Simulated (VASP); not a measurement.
Input of a VASP 6.6.1 run:

File POSCAR:

```
FeO
1.0
    0.0000000000      2.1554000000      2.1554000000
    2.1554000000      0.0000000000      2.1554000000
    2.1554000000      2.1554000000      0.0000000000
Fe O
1 1
Direct
    0.0000000000      0.0000000000      0.0000000000
    0.5000000000      0.5000000000      0.5000000000
```

INCAR.step1

```
PREC = Accurate
ENCUT = 660
ISMEAR = -1
SIGMA = 0.05
LREAL = False
LASPH = True
NELM = 200
ISPIN = 2
MAGMOM = 4 0
LMAXMIX = 4
NBANDS = 18
GGA = PE
ALGO = Normal
EDIFF = 1E-5
LWAVE = True
LCHARG = False
GGA_COMPAT = False
```

INCAR.step2

```
PREC = Accurate
ENCUT = 660
EDIFF = 1E-6
ISMEAR = -1
SIGMA = 0.05
LREAL = False
LASPH = True
NELM = 200
ALGO = Normal
ISIF = 2
LWAVE = False
LCHARG = False
ISPIN = 2
MAGMOM = 4 0
LORBIT = 11
LMAXMIX = 4
METAGGA = R2SCAN
LMIXTAU = True
NBANDS = 18
ISTART = 1
GGA_COMPAT = False
```

File KPOINTS:

```
regular mesh
0
Gamma
  8 8 8
```

Potentials or basis: VASP PAW PBE potentials, release 64 (Fe, O).

Run with:

```bash
$ cat potpaw_PBE.64/Fe/POTCAR potpaw_PBE.64/O/POTCAR > POTCAR
$ cp INCAR.step1 INCAR
$ mpirun -np 1 vasp_std > vasp.out
$ cp INCAR.step2 INCAR
$ mpirun -np 1 vasp_std > vasp.out
```

Problem. What does it give for the pressure?

Solution. -6.3 GPa.

Problem. Estimate the net moment.

Solution. 4.00 μB per cell.

Problem. Estimate the band gap on the k mesh.

Solution. Zero (filled and empty bands overlap).

Caveat: the cell stands under tension; the PAW data sets were made with another functional, which shifts forces and pressure a little; a cell with one magnetic atom can't hold antiferromagnetic order, which such compounds often take; semilocal functionals often make such compounds metallic where correlation or magnetic order opens a gap, which also shifts bond lengths. With open d or f shells a metallic result of r2SCAN can be an artefact of self-interaction; +U or a hybrid may open a gap.

Time and hardware: the r2SCAN single point behind this (2 atoms in its input) needed 2.6 min of wall time on one MPI rank of Intel Xeon (Emerald Rapids). The host was shared with other jobs, which can slow a run.
